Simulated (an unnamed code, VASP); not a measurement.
# Two plane-wave programs on Mo

INCAR

```
PREC = Accurate ; ENCUT = 520
EDIFF = 1E-6 ; ISMEAR = 0
SIGMA = 0.15 ; LREAL = False
LASPH = True ; NELM = 80
ALGO = Normal ; ISIF = 2
LWAVE = False ; LCHARG = False
GGA = CA ; NBANDS = 13
```

KPOINTS

```
regular mesh
0
Gamma
  20 20 20
```

Contents of POSCAR:

```
Mo
1.0
   -1.5842307019      1.5842307019      1.4985903031
    1.5842307019     -1.5842307019      1.4985903031
    1.5842307019      1.5842307019     -1.4985903031
Mo
1
Direct
    0.0000000000      0.0000000000      0.0000000000
```

Input for the unnamed code:

```yaml
crystal:
  lattice:
    - [-1.5842307019, 1.5842307019, 1.4985903031]
    - [1.5842307019, -1.5842307019, 1.4985903031]
    - [1.5842307019, 1.5842307019, -1.4985903031]
  atoms:
    - { symbol: Mo, position: [0.0, 0.0, 0.0] }
basis:
  ecutwfc: 420
kpoints:
  mp_grid: { grid: [20, 20, 20] }
hamiltonian:
  xc: lda
  pseudopotentials: { kind: paw, paw: { folder: soft_1 } }
scf:
  occupations: { method: gaussian, width: 0.15 }
output:
  forces: true
  stress: true
  eigenvalues: true
```

Change from the starting cell: strain +e along x and -e along y +0.0000, strain +e along z and -e/2 along x and y -0.0367.

Alike in both runs: task single point; functional LDA; k mesh 20 × 20 × 20; occupations gaussian, width 0.15 eV; no spin polarisation.

|  | VASP | unnamed code |
| --- | --- | --- |
| version | VASP 6.6.1 | unnamed code |
| potentials or method | VASP PAW LDA potentials, release 64 (Mo_sv), cutoff 520 eV | scalar-relativistic, plane waves, PAW |
| valence electrons in the cell | 14 | 14 |

```tsv
	VASP	unnamed code	unnamed code less VASP
gap on the k mesh at the Fermi level (eV)	none	none	-
pressure (GPa)	2.0	0.8	-1.16
traceless stress, the component that is largest in VASP (GPa)	12.69	12.72	+0.029
```

LDA's correlation is that of Perdew and Zunger in VASP and of Perdew and Wang (1992) in the unnamed code. A gap of «none» marks a metal or a gap that the smearing closes.

Cost of the runs:

- unnamed code: 10 s of wall time on 1 thread of an Arm Neoverse N1, started by `dft run input.yaml --threads 1 --pin off --max-ram 2048MiB --backend cpu --events-out ev --progress --plain --runs-dir out`.

Each time is that of a single run on a shared host, so it is rough. A time includes anything else that the run computed. The unnamed code was a development build.
